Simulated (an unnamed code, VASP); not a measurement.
## Ta3H: VASP beside the unnamed code

Contents of INCAR:

```
PREC = Accurate
ENCUT = 600
EDIFF = 1E-6
ISMEAR = 0
SIGMA = 0.1
LREAL = F
LASPH = T
NELM = 80
ALGO = Normal
ISIF = 3
LWAVE = F
LCHARG = F
GGA = PE
IBRION = 2
NSW = 100
EDIFFG = -0.01
```

KPOINTS

```
Automatic mesh
0
Gamma
  12 12 14
```

File POSCAR:

```
Ta3H
1.0
    4.6026148075      0.0000000000      0.0000000000
   -2.3013074037      3.9859813471      0.0000000000
    0.0000000000      0.0000000000      3.3815994108
Ta H
3 1
Direct
    0.3333333333      0.6666666667      0.0000000000
    0.6666666667      0.3333333333      0.0000000000
    0.0000000000      0.0000000000      0.5000000000
    0.0000000000      0.0000000000      0.0000000000
```

Input for the unnamed code:

```yaml
crystal:
  lattice:
    - [4.6026148075, 0.0, 0.0]
    - [-2.3013074037, 3.9859813471, 0.0]
    - [0.0, 0.0, 3.3815994108]
  atoms:
    - { symbol: Ta, position: [0.3333333333, 0.6666666667, 0.0] }
    - { symbol: Ta, position: [0.6666666667, 0.3333333333, 0.0] }
    - { symbol: Ta, position: [0.0, 0.0, 0.5] }
    - { symbol: H, position: [0.0, 0.0, 0.0] }
basis:
  ecutwfc: 420
kpoints:
  mp_grid: { grid: [12, 12, 14] }
hamiltonian:
  xc: pbe
scf:
  occupations: { method: gaussian, width: 0.1 }
output:
  forces: true
  stress: true
  eigenvalues: true
  write_density: true
  write_potential: true
  elf: true
  volumetric_format: npy
relax:
  adjacent_minimum: "off"
  f_tol: 0.01
  max_steps: 80
  cell: { stress_tol: 0.05 }
```

Alike in both runs: task relaxation of cell and atoms; functional PBE; k mesh 12 × 12 × 14; occupations gaussian, width 0.1 eV; no spin polarisation.

|  | VASP | unnamed code |
| --- | --- | --- |
| version | VASP 6.6.1 | unnamed code |
| potentials or method | VASP PAW PBE potentials, release 64 (Ta_pv, H) | scalar-relativistic, plane waves, PAW |
| plane-wave cutoff (eV) | 600 | 420 |
| valence electrons in the cell | 34 | 40 |

|  | VASP | unnamed code | unnamed code less VASP |
| --- | --- | --- | --- |
| gap on the k mesh at the Fermi level, each at its own relaxed structure (eV) | none | none | - |
| relaxed volume (Å³/atom) | 15.50 | 15.48 | -0.020 |
| relaxed length of the cell vector where the two differ most in proportion (Å) | 3.369 | 3.365 | -0.0040 |

A gap of «none» marks a metal or a gap that the smearing closes. VASP's potentials hold 34 valence electrons a cell and the unnamed code's 40, so a difference there can come from the potentials and not from the codes.

Neither program's run includes spin-orbit coupling.

Time and hardware:

|  | VASP | unnamed code |
| --- | --- | --- |
| wall time | not given | 71 s |
| run on | 1 core | 1 thread |
| processor | Intel Xeon 6975P-C (Granite Rapids) | Arm Neoverse V1 |
| launch command | `mpirun -np 1 vasp_std > vasp.out` | `dft run input.yaml --threads 1 --pin off --max-ram 2560MiB --backend cpu --events-out ev --progress --plain --runs-dir out` |

Each run was timed once on a shared host, so it is rough. The unnamed code's time covers its whole relaxation, of 5 steps. The unnamed code was a development build.
